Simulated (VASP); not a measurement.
Wanted: the native input for a VASP 6.6.1 run.

| Quantity | Value |
| --- | --- |
| Task | relaxation of cell and atoms |
| Functional | PBE |
| Potentials or basis | VASP PAW PBE potentials, release 64 (Cd, O) |
| Cutoff | 600 eV |
| k mesh | 7 × 7 × 7 |
| Occupations | gaussian, width 0.2 eV |
| Spin | no spin polarisation |
| Dipole correction | no |
| Further INCAR settings | ALGO = Normal; EDIFF = 1e-07; IBRION = 2; EDIFFG = -0.08; NSW = 36; ISIF = 3 |

The structure of Cd3O2 lies in POSCAR:

```
Cd3O2
1.0
   -1.6850000000      1.6850000000      7.5750000000
    1.6850000000     -1.6850000000      7.5750000000
    1.6850000000      1.6850000000     -7.5750000000
Cd O
3 2
Direct
    0.6710000000      0.6710000000      0.0000000000
    0.3290000000      0.3290000000      0.0000000000
    0.0000000000      0.0000000000      0.0000000000
    0.1710000000      0.1710000000      0.0000000000
    0.8290000000      0.8290000000      0.0000000000
```

One way to write it, as run:

INCAR

```
PREC = Accurate
ENCUT = 600
EDIFF = 1E-7
ISMEAR = 0
SIGMA = 0.2
LREAL = False
LASPH = True
NELM = 120
ALGO = Normal
ISIF = 3
LWAVE = False
LCHARG = False
GGA = PE
IBRION = 2
NSW = 36
EDIFFG = -0.08
GGA_COMPAT = False
NELMIN = 4
```

KPOINTS

```
regular mesh
0
Gamma
  7 7 7
```

Potentials or basis: VASP PAW PBE potentials, release 64 (Cd, O).

Launch:

```console
$ cat potpaw_PBE.64/Cd/POTCAR potpaw_PBE.64/O/POTCAR > POTCAR
$ mpirun -np 1 vasp_std > vasp.out
```

Results of the run:

```
Relaxed volume                        : 16.71 Å³/atom
Relaxed cell                          : a = 8.100 Å, b = 8.100 Å, c = 8.100 Å, α = 156.63°, β = 156.63°, γ = 33.28°
Space group after relaxing (to 0.1 Å) : I4/mmm (No. 139)
Energy gained by relaxing             : 12.1 meV/atom
Ionic steps                           : 5
Pressure after relaxing               : 0.3 GPa
Largest force after relaxing          : 0.065 eV/Å
Band gap on the k mesh                : zero (bands 24 and 25 overlap by 2.06 eV)
```

Caveat: the relaxation stopped at a loose force limit of 0.08 eV/Å, so its end isn't a converged minimum.

Run time: 23 min on 1 thread of Intel Xeon 8259CL, with other jobs on the host, peak memory 0.66 GiB.
